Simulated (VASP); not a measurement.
# CaCdC2N2 (P-1) in VASP: single point with PBE

Aim: the single point of CaCdC2N2 with PBE.

All numbers are computed with VASP 6.6.1; they aren't measurements. Logs are shortened: lines on timing, memory, paths and dates and some standing lists are left out, and cuts for length are marked.

## 1. The cell of the first run

The typed cell holds 6 atoms: a = 4.020 Å, b = 4.722 Å, c = 8.810 Å, α = 75.38°, β = 87.08°, γ = 67.73°.

## 2. Single point, PBE

INCAR

```
PREC = Accurate
ENCUT = 1330
EDIFF = 1E-6
ISMEAR = 0
SIGMA = 0.1
LREAL = False
LASPH = True
NELM = 120
ALGO = Normal
ISIF = 2
LWAVE = False
LCHARG = True
GGA = PE
LELF = True
LVHAR = True
NBANDS = 33
GGA_COMPAT = False
```

KPOINTS

```
Automatic mesh
0
Gamma
  6 4 2
```

POSCAR

```
CaCdC2N2
1.0
    4.0196998200      0.0000000000      0.0000000000
    1.7894105400      4.3701136500      0.0000000000
    0.4491504200      2.2183620700      8.5143271000
Ca Cd C N
1 1 2 2
Direct
    0.5000000000      0.0000000000      0.5000000000
    0.0000000000      0.0000000000      0.0000000000
    0.1859319800      0.6281360300      0.1859319800
    0.8140680200      0.3718639700      0.8140680200
    0.2946478300      0.4107043300      0.2946478300
    0.7053521700      0.5892956700      0.7053521700
```

Potentials or basis: VASP PAW PBE potentials, release 64 (Ca_sv, Cd_sv_GW, C_h, N_h).

Launch:

```sh
$ cat potpaw_PBE.64/Ca_sv/POTCAR potpaw_PBE.64/Cd_sv_GW/POTCAR potpaw_PBE.64/C_h/POTCAR potpaw_PBE.64/N_h/POTCAR > POTCAR
$ mpirun -np 1 vasp_std > vasp.out
```

OUTCAR:

```text
PREC = Accurate
   ENCUT = 1330
   EDIFF = 1E-6
   ISMEAR = 0
   LREAL = False
   LASPH = True
   NELM = 120
   ISIF = 2
   GGA = PE

 ion  position               nearest neighbor table
   1  0.500  0.000  0.500-   5 2.21   6 2.21
   2  0.000  0.000  0.000-   3 2.00   4 2.00
   3  0.186  0.628  0.186-   5 1.17   2 2.00
   4  0.814  0.372  0.814-   6 1.17   2 2.00
   5  0.295  0.411  0.295-   3 1.17   1 2.21
   6  0.705  0.589  0.705-   4 1.17   1 2.21

  LATTYP: Found a triclinic cell.
 ALAT       =     4.7222752349
 B/A-ratio  =     2.9387279697
 C/A-ratio  =     0.8512209941
 COS(alpha) =     0.0005960505
 COS(beta)  =     0.3789297428
 COS(gamma) =     0.7310037639

  Lattice vectors:

 A1 = (   1.7894105400,   4.3701136500,   0.0000000000)
 A2 = (   0.0082716800,  10.9585893700,   8.5143271000)
 A3 = (   4.0196998200,   0.0000000000,   0.0000000000)

Analysis of symmetry for initial positions (statically):
=====================================================================
 Subroutine PRICEL returns:
 Original cell was already a primitive cell.

 Routine SETGRP: Setting up the symmetry group for a
 triclinic supercell.

 Subroutine GETGRP returns: Found  2 space group operations
 (whereof  2 operations were pure point group operations)
 out of a pool of  2 trial point group operations.

The static configuration has the point symmetry S_2 .

Analysis of symmetry for dynamics (positions and initial velocities):
=====================================================================
 Subroutine PRICEL returns:
 Original cell was already a primitive cell.

 Routine SETGRP: Setting up the symmetry group for a
 triclinic supercell.

 Subroutine GETGRP returns: Found  2 space group operations
 (whereof  2 operations were pure point group operations)
 out of a pool of  2 trial point group operations.

The dynamic configuration has the point symmetry S_2 .

 Subroutine INISYM returns: Found  2 space group operations
 (whereof  2 operations are pure point group operations),
 and found     1 'primitive' translations

----------------------------------------------------------------------------------------

                                     Primitive cell

  volume of cell :     149.5673

[... 95 lines left out ...]
   NELM   =    120;   NELMIN=  2; NELMDL= -5     # of ELM steps
   EDIFF  = 0.1E-05   stopping-criterion for ELM
   LREAL  =      F    real-space projection
   EDIFFG = 0.1E-04   stopping-criterion for IOM
   NSW    =      0    number of steps for IOM
   IBRION =     -1    ionic relax: 0-MD 1-quasi-New 2-CG
   NFREE  =      0    steps in history (QN), initial steepest desc. (CG)
   ISIF   =      2    stress and relaxation
   ISYM   =      2    0-nonsym 1-usesym 2-fastsym
   POTIM  = 0.5000    time-step for ionic-motion
   TEBEG  =    0.0;   TEEND  =   0.0 temperature during run
   PSTRESS=    0.0 pullay stress
   NELECT =      48.0000    total number of electrons
   NUPDOWN=      -1.0000    fix difference up-down
   EMIN   =  10.00;   EMAX   =-10.00  energy-range for DOS
   EFERMI =   0.00;   METHOD = LEGACY
   ISMEAR =     0;   SIGMA  =   0.10  broadening in eV -4-tet -1-fermi 0-gaus
   EFERMI_NEDOS =   21; number of points for ismear=-14 and -15
   IALGO  =     38    algorithm
   IMIX   =      4    mixing-type and parameters
     AMIX     =   0.40;   BMIX     =  1.00
     AMIX_MAG =   1.60;   BMIX_MAG =  1.00
  volume/ion in A,a.u.               =      24.93       168.22
  Fermi-wavevector in a.u.,A,eV,Ry     =   1.120838  2.118078 17.092711  1.256279
  Thomas-Fermi vector in A             =   2.257488
   LORBIT       =      0    0 simple, 1 ext, 2 COOP (PROOUT), +10 PAW based schemes
   GGA     = PE    functional components
   LHFCALC =     F    Hartree Fock is set to
   AEXX    =    0.0000 exact exchange contribution
   IVDW    =     0    specifies the selected vdW correction
   LEPSILON=     F    determine dielectric tensor
   LRPA    =     F    only Hartree local field effects (RPA)
 non-spin polarized calculation
 Gauss-broadening in eV      SIGMA  =   0.10
  energy-cutoff  :     1330.00
  volume of cell :      149.57
 maximum number of plane-waves:     16516
   NGX = 23   NGY = 29   NGZ = 53

 number of electron      48.0000000 magnetization

 Free energy of the ion-electron system (eV)
  ---------------------------------------------------
  ext. energy  EPLUGINS =         0.00000000
  ---------------------------------------------------
  free energy    TOTEN  =       -35.28224666 eV

  energy without entropy =      -35.26549601  energy(sigma->0) =      -35.27387134

 E-fermi :   2.2481     XC(G=0):  -7.5095

 val. band max:        2.2437071527   @ k =   0.0000   0.5000   0.0000
 cond. band min:       2.2559946363   @ k =   0.1667   0.2500   0.0000
 fundamental gap:      0.0122874837
 Fermi energy:         2.2480898856

 k-point     1 :       0.0000    0.0000    0.0000
  band No.  band energies     occupation
      1    -102.1617      2.00000
      2     -63.2577      2.00000
      3     -63.2271      2.00000
      4     -63.1201      2.00000
      5     -39.8267      2.00000
      6     -21.0136      2.00000
[... 853 lines left out ...]
     32       5.6737      0.00000
     33       6.1928      0.00000

 [... further k-points ...]

------------------------ aborting loop because EDIFF is reached ----------------------------------------

  FORCE on cell =-STRESS in cart. coord.  units (eV):
  Direction    XX          YY          ZZ          XY          YZ          ZX
  --------------------------------------------------------------------------------------
  -------------------------------------------------------------------------------------
  Total       -1.5821683      4.0174239      6.3256261     -0.3574967     -5.2317694      0.4728654
  in kB      -16.9483171     43.0349749     67.7606270     -3.8295343    -56.0431436      5.0653730
  external PRESSURE =      31.2824283 kB  Pullay stress =       0.0000000 kB

 VOLUME and BASIS-vectors are now :
 -----------------------------------------------------------------------------
  energy-cutoff  :     1330.00
  volume of cell :      149.57
      direct lattice vectors                 reciprocal lattice vectors
     4.019699820  0.000000000  0.000000000     0.248774795 -0.101864683  0.013416849
     1.789410540  4.370113650  0.000000000     0.000000000  0.228827001 -0.059619643
     0.449150420  2.218362070  8.514327100     0.000000000  0.000000000  0.117449094

 POSITION                                       TOTAL-FORCE (eV/Angst)
 -----------------------------------------------------------------------------------
      2.23443      1.10918      4.25716         0.000000     -0.000000      0.000000
      0.00000      0.00000      0.00000         0.000000     -0.000000      0.000000
      1.95490      3.15749      1.58309        -0.057018      0.623736     -0.737598
      4.30337      3.43099      6.93124         0.057018     -0.623736      0.737598
      2.05166      2.44846      2.50873         0.028168     -0.318446      0.449442
      4.20661      4.14002      6.00560        -0.028168      0.318446     -0.449442
 -----------------------------------------------------------------------------------
    total drift:                                0.000000      0.000000      0.000000

  FREE ENERGIE OF THE ION-ELECTRON SYSTEM (eV)
  ---------------------------------------------------
  free  energy   TOTEN  =       -35.2822466601 eV

  energy  without entropy=      -35.2654960114  energy(sigma->0) =      -35.27387134
```

It took 8.8 min on 1 thread of Intel Xeon Platinum 8488C (Sapphire Rapids), shared host; peak memory 1.1 GiB.

Results:

| Quantity | Value |
| --- | --- |
| Free energy | -35.2822 eV |
| Pressure | 3.1 GPa |
| Largest force | 0.968 eV/Å |
| Band gap on the k mesh | zero (bands 24 and 25 overlap by 0.14 eV) |

Forces in eV/Å, atoms in the order of the input:
```
Ca   0.000  0.000  0.000
Cd   0.000  0.000  0.000
C   -0.057  0.624 -0.738
C    0.057 -0.624  0.738
N    0.028 -0.318  0.449
N   -0.028  0.318 -0.449
```

Stress tensor (GPa, compression positive):
```
-1.69 -0.38  0.51
-0.38  4.30 -5.60
 0.51 -5.60  6.78
```

Levels at points of the mesh, in eV from the Fermi level:
```tsv
k point	band 20	band 21	band 22	band 23	band 24	band 25	band 26	band 27	band 28	band 29
(0.00, 0.00, 0.00)	-5.99	-5.92	-5.68	-5.61	-0.72	0.13	0.56	1.69	1.73	1.92
(0.50, 0.00, 0.00)	-6.15	-6.08	-5.85	-5.73	-0.68	0.39	0.92	1.21	2.05	2.07
(0.00, 0.50, 0.00)	-6.05	-5.88	-5.77	-5.61	-0.03	0.00	1.46	1.68	1.94	2.07
(0.50, 0.50, 0.00)	-6.13	-6.10	-5.88	-5.74	-0.71	0.23	0.97	1.32	1.91	2.08
(0.00, 0.00, 0.50)	-6.08	-5.77	-5.75	-5.54	-0.82	-0.09	1.16	1.28	1.98	2.03
(0.50, 0.00, 0.50)	-5.99	-5.95	-5.92	-5.90	-0.60	0.58	0.72	1.29	1.69	1.78
(0.00, 0.50, 0.50)	-6.34	-5.81	-5.76	-5.57	-0.11	0.18	1.20	1.31	2.00	2.21
(0.50, 0.50, 0.50)	-6.00	-5.98	-5.97	-5.89	-0.62	0.48	0.60	1.37	1.69	1.77
```

Caveat: the k points lie up to 0.37 Å⁻¹ apart.
